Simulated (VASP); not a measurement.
# RbCl (Fm-3m) in VASP: further runs, part 3 of 3

VASP 6.6.1. Earlier steps stand in the parts before.

**6. Single point, PBEsol (volume scaled by 1.04)**

Contents of INCAR:

```
PREC = Accurate
ENCUT = 500
EDIFF = 1E-6
ISMEAR = -1
SIGMA = 0.05
LREAL = F
LASPH = T
NELM = 120
ALGO = Normal
ISIF = 2
LWAVE = F
LCHARG = F
GGA = PS
NBANDS = 15
GGA_COMPAT = F
```

Contents of KPOINTS:

```
Automatic mesh
0
Gamma
  7 7 7
```

Contents of POSCAR:

```
RbCl
1.0
    0.0000000000      3.3170838881      3.3170838881
    3.3170838881      0.0000000000      3.3170838881
    3.3170838881      3.3170838881      0.0000000000
Rb Cl
1 1
Direct
    0.0000000000      0.0000000000      0.0000000000
    0.5000000000      0.5000000000      0.5000000000
```

Potentials or basis: VASP PAW PBE potentials, release 64 (Rb_sv, Cl).

Started as:

```bash
> cat potpaw_PBE.64/Rb_sv/POTCAR potpaw_PBE.64/Cl/POTCAR > POTCAR
> mpirun -np 1 vasp_std > vasp.out
```

OUTCAR:

```text
PREC = Accurate
   ENCUT = 500
   EDIFF = 1E-6
   ISMEAR = -1
   LREAL = F
   LASPH = T
   NELM = 120
   ISIF = 2
   GGA = PS

 ion  position               nearest neighbor table
   1  0.000  0.000  0.000-   2 3.32   2 3.32   2 3.32   2 3.32   2 3.32   2 3.32
   2  0.500  0.500  0.500-   1 3.32   1 3.32   1 3.32   1 3.32   1 3.32   1 3.32

  LATTYP: Found a face centered cubic cell.
 ALAT       =     6.6341677762

  Lattice vectors:

 A1 = (   0.0000000000,   3.3170838881,   3.3170838881)
 A2 = (   3.3170838881,   0.0000000000,   3.3170838881)
 A3 = (   3.3170838881,   3.3170838881,   0.0000000000)

Analysis of symmetry for initial positions (statically):
=====================================================================
 Subroutine PRICEL returns:
 Original cell was already a primitive cell.

 Routine SETGRP: Setting up the symmetry group for a
 face centered cubic supercell.

 Subroutine GETGRP returns: Found 48 space group operations
 (whereof 48 operations were pure point group operations)
 out of a pool of 48 trial point group operations.

The static configuration has the point symmetry O_h .

Analysis of symmetry for dynamics (positions and initial velocities):
=====================================================================
 Subroutine PRICEL returns:
 Original cell was already a primitive cell.

 Routine SETGRP: Setting up the symmetry group for a
 face centered cubic supercell.

 Subroutine GETGRP returns: Found 48 space group operations
 (whereof 48 operations were pure point group operations)
 out of a pool of 48 trial point group operations.

The dynamic configuration has the point symmetry O_h .

 Subroutine INISYM returns: Found 48 space group operations
 (whereof 48 operations are pure point group operations),
 and found     1 'primitive' translations

----------------------------------------------------------------------------------------

                                     Primitive cell

  volume of cell :      72.9961

  direct lattice vectors                    reciprocal lattice vectors
     0.000000000  3.317083888  3.317083888    -0.150734807  0.150734807  0.150734807
     3.317083888  0.000000000  3.317083888     0.150734807 -0.150734807  0.150734807
     3.317083888  3.317083888  0.000000000     0.150734807  0.150734807 -0.150734807

  length of vectors
     4.691065022  4.691065022  4.691065022     0.261080344  0.261080344  0.261080344

  position of ions in fractional coordinates (direct lattice)
     0.000000000  0.000000000  0.000000000
     0.500000000  0.500000000  0.500000000

  ion indices of the primitive-cell ions
   primitive index   ion index
                 1           1
                 2           2

----------------------------------------------------------------------------------------

 KPOINTS: Automatic mesh

Automatic generation of k-mesh.
 Grid dimensions read from file:
 generate k-points for:    7    7    7

 Generating k-lattice:

  Cartesian coordinates                     Fractional coordinates (reciprocal lattice)
    -0.021533544  0.021533544  0.021533544     0.142857143  0.000000000  0.000000000
     0.021533544 -0.021533544  0.021533544     0.000000000  0.142857143  0.000000000
     0.021533544  0.021533544 -0.021533544     0.000000000  0.000000000  0.142857143

  Length of vectors
     0.037297192  0.037297192  0.037297192
[... 32 lines left out ...]
   number of dos      NEDOS =    301   number of ions     NIONS =      2
   total plane-waves  NPLWV =  46656
   dimension x,y,z NGX =    36 NGY =   36 NGZ =   36
   dimension x,y,z NGXF=    72 NGYF=   72 NGZF=   72
   ions per type =               1   1
   NGX,Y,Z   is equivalent  to a cutoff of  12.76, 12.76, 12.76 a.u.
   NGXF,Y,Z  is equivalent  to a cutoff of  25.52, 25.52, 25.52 a.u.
 SYSTEM =  unknown system
   PREC   = accura    normal or accurate (medium, high low for compatibility)
   ISTART =      0    job   : 0-new  1-cont  2-samecut
   ICHARG =      2    charge: 1-file 2-atom 10-const
   ISPIN  =      1    spin polarized calculation?
   LNONCOLLINEAR =      F non collinear calculations
   LSORBIT =      F    spin-orbit coupling
   LASPH  =      T    aspherical Exc in radial PAW
   ENCUT  =  500.0 eV  36.75 Ry    6.06 a.u.   8.55  8.55  8.55*2*pi/ulx,y,z
   NELM   =    120;   NELMIN=  2; NELMDL= -5     # of ELM steps
   EDIFF  = 0.1E-05   stopping-criterion for ELM
   LREAL  =      F    real-space projection
   EDIFFG = 0.1E-04   stopping-criterion for IOM
   NSW    =      0    number of steps for IOM
   IBRION =     -1    ionic relax: 0-MD 1-quasi-New 2-CG
   NFREE  =      0    steps in history (QN), initial steepest desc. (CG)
   ISIF   =      2    stress and relaxation
   ISYM   =      2    0-nonsym 1-usesym 2-fastsym
   POTIM  = 0.5000    time-step for ionic-motion
   TEBEG  =    0.0;   TEEND  =   0.0 temperature during run
   PSTRESS=    0.0 pullay stress
   NELECT =      16.0000    total number of electrons
   NUPDOWN=      -1.0000    fix difference up-down
   EMIN   =  10.00;   EMAX   =-10.00  energy-range for DOS
   EFERMI =   0.00;   METHOD = LEGACY
   ISMEAR =    -1;   SIGMA  =   0.05  broadening in eV -4-tet -1-fermi 0-gaus
   EFERMI_NEDOS =   21; number of points for ismear=-14 and -15
   IALGO  =     38    algorithm
   IMIX   =      4    mixing-type and parameters
     AMIX     =   0.40;   BMIX     =  1.00
     AMIX_MAG =   1.60;   BMIX_MAG =  1.00
  volume/ion in A,a.u.               =      36.50       246.30
  Fermi-wavevector in a.u.,A,eV,Ry     =   0.987071  1.865294 13.256280  0.974309
  Thomas-Fermi vector in A             =   2.118498
   LORBIT       =      0    0 simple, 1 ext, 2 COOP (PROOUT), +10 PAW based schemes
   GGA     = PS    functional components
   LHFCALC =     F    Hartree Fock is set to
   AEXX    =    0.0000 exact exchange contribution
   IVDW    =     0    specifies the selected vdW correction
   LEPSILON=     F    determine dielectric tensor
   LRPA    =     F    only Hartree local field effects (RPA)
 non-spin polarized calculation
  energy-cutoff  :      500.00
  volume of cell :       73.00
 maximum number of plane-waves:      1868
 NGX is ok and might be reduce to    36
   NGX = 17   NGY = 17   NGZ = 17

 number of electron      16.0000002 magnetization

 Free energy of the ion-electron system (eV)
  ---------------------------------------------------
  ext. energy  EPLUGINS =         0.00000000
  ---------------------------------------------------
  free energy    TOTEN  =        -6.88942376 eV

  energy without entropy =       -6.88942376  energy(sigma->0) =       -6.88942376

 E-fermi :  -0.8635     XC(G=0):  -7.4227

 val. band max:       -2.0371069683   @ k =   0.0000   0.0000   0.0000
 cond. band min:       2.7379888986   @ k =   0.0000   0.0000   0.0000
 fundamental gap:      4.7750958669
 Fermi energy:        -0.8635361488

 k-point     1 :       0.0000    0.0000    0.0000
  band No.  band energies     occupation
      1     -25.9719      2.00000
      2     -13.9842      2.00000
      3     -10.0314      2.00000
      4     -10.0314      2.00000
      5     -10.0314      2.00000
      6      -2.0371      2.00000
      7      -2.0371      2.00000
      8      -2.0371      2.00000
      9       2.7380      0.00000
     10       5.8568      0.00000
     11       5.8568      0.00000
     12       5.8568      0.00000
     13       6.8185      0.00000
     14       6.8185      0.00000
[... 329 lines left out ...]
      2     -13.9726      2.00000
      3     -10.2101      2.00000
      4     -10.1595      2.00000
      5     -10.0293      2.00000
      6      -2.4942      2.00000
      7      -2.3009      2.00000
      8      -2.2804      2.00000
      9       5.2054      0.00000
     10       5.8625      0.00000
     11       7.0666      0.00000
     12       7.2625      0.00000
     13       9.0749      0.00000
     14       9.1527      0.00000
     15      10.1705      0.00000

------------------------ aborting loop because EDIFF is reached ----------------------------------------

  FORCE on cell =-STRESS in cart. coord.  units (eV):
  Direction    XX          YY          ZZ          XY          YZ          ZX
  --------------------------------------------------------------------------------------
  -------------------------------------------------------------------------------------
  Total       -0.2778298     -0.2778298     -0.2778298      0.0000000      0.0000000     -0.0000000
  in kB       -6.0980372     -6.0980372     -6.0980372      0.0000000      0.0000000     -0.0000000
  external PRESSURE =      -6.0980372 kB  Pullay stress =       0.0000000 kB

 VOLUME and BASIS-vectors are now :
 -----------------------------------------------------------------------------
  energy-cutoff  :      500.00
  volume of cell :       73.00
      direct lattice vectors                 reciprocal lattice vectors
     0.000000000  3.317083888  3.317083888    -0.150734807  0.150734807  0.150734807
     3.317083888  0.000000000  3.317083888     0.150734807 -0.150734807  0.150734807
     3.317083888  3.317083888  0.000000000     0.150734807  0.150734807 -0.150734807

 POSITION                                       TOTAL-FORCE (eV/Angst)
 -----------------------------------------------------------------------------------
      0.00000      0.00000      0.00000         0.000000     -0.000000      0.000000
      3.31708      3.31708      3.31708         0.000000      0.000000     -0.000000
 -----------------------------------------------------------------------------------
    total drift:                                0.000000      0.000000      0.000000

  FREE ENERGIE OF THE ION-ELECTRON SYSTEM (eV)
  ---------------------------------------------------
  free  energy   TOTEN  =        -6.8894237570 eV

  energy  without entropy=       -6.8894237570  energy(sigma->0) =       -6.88942376
```

Run time: 14 s. Hardware: 1 thread of AMD EPYC 9R45 (Zen 5), shared host; peak memory 0.17 GiB.

What came out:

- Free energy: -6.8894 eV
- Pressure: -0.6 GPa
- Band gap on the k mesh: 4.78 eV, direct

Caveat: the PAW data sets were made with another functional, which shifts forces and pressure a little. A k mesh can miss the band edges.

**7. Summary**

| cell | gap on the mesh (eV) | pressure (GPa) |
| --- | --- | --- |
| a = 4.536 Å, angles 60.0°, 2 atoms | 5.08 | 1.2 |
| a = 4.568 Å, angles 60.0°, 2 atoms | 5.01 | 0.7 |
| a = 4.599 Å, angles 60.0°, 2 atoms | 4.95 | 0.3 |
| a = 4.661 Å, angles 60.0°, 2 atoms | 4.83 | -0.3 |
| a = 4.691 Å, angles 60.0°, 2 atoms | 4.78 | -0.6 |

Alike in all rows: task single point; level PBEsol; potentials or basis VASP PAW PBE potentials, release 64 (Rb_sv, Cl); no spin polarisation; k mesh 7 × 7 × 7; cutoff (eV) 500; smearing fermi-dirac 0.05 eV.

Caveats: the PAW data sets were made with another functional, which shifts forces and pressure a little.

Absolute energies hang on the potentials; compare differences alone.
